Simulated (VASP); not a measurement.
A run of VASP 6.6.1 is set up as follows.

Contents of INCAR:

```
SYSTEM = CdTeHCl
ALGO = Normal ; DIPOL = 0.5 0.5 0.334
EDIFF = 1E-6 ; ENCUT = 400
GGA = PE ; GGA_COMPAT = .FALSE.
IDIPOL = 3 ; ISIF = 2
ISMEAR = 0 ; IVDW = 12
LASPH = .TRUE. ; LCHARG = .FALSE.
LDIPOL = .TRUE. ; LREAL = .FALSE.
LWAVE = .FALSE. ; NBANDS = 21
NELM = 120 ; NELMDL = -8
PREC = Accurate ; SIGMA = 0.05
```

File KPOINTS:

```
k-points
0
G
  6 6 1
  0 0 0
```

Contents of POSCAR:

```
CdTeHCl
1.0
    4.6795476115      0.0000000000      0.0000000000
   -2.3397738057      4.0526071098      0.0000000000
    0.0000000000      0.0000000000     18.5299487558
Cd Te Cl H
1 1 1 1
Direct
    0.3333333333      0.6666666667      0.2444663402
    0.6666666667      0.3333333333      0.2158667600
    0.1760595046      0.5880298379      0.4387464241
   -0.1760595046      0.4119701621      0.4387464241
```

Potentials or basis: VASP PAW PBE potentials, release 64 (Cd, Te, Cl, H).

The run is started by

```sh
$ cat potpaw_PBE.64/Cd/POTCAR potpaw_PBE.64/Te/POTCAR potpaw_PBE.64/Cl/POTCAR potpaw_PBE.64/H/POTCAR > POTCAR
$ mpirun -np 1 vasp_std > vasp.out
```

(1) What does it give for the band gap on the k mesh?

(2) What does it give for the dispersion energy per atom?

(3) Estimate the largest force.

## Answers

(1) 1.29 eV.

(2) -0.109 eV.

(3) 2.788 eV/Å.

Caveat: spin-orbit coupling is left out, which moves the levels of the heavy elements.

Timing: the PBE+D3(BJ) single point behind this (4 atoms in its input) needed 82 s of wall time on one MPI rank of Intel Xeon 8481C. The host was shared with other jobs, which can slow a run.
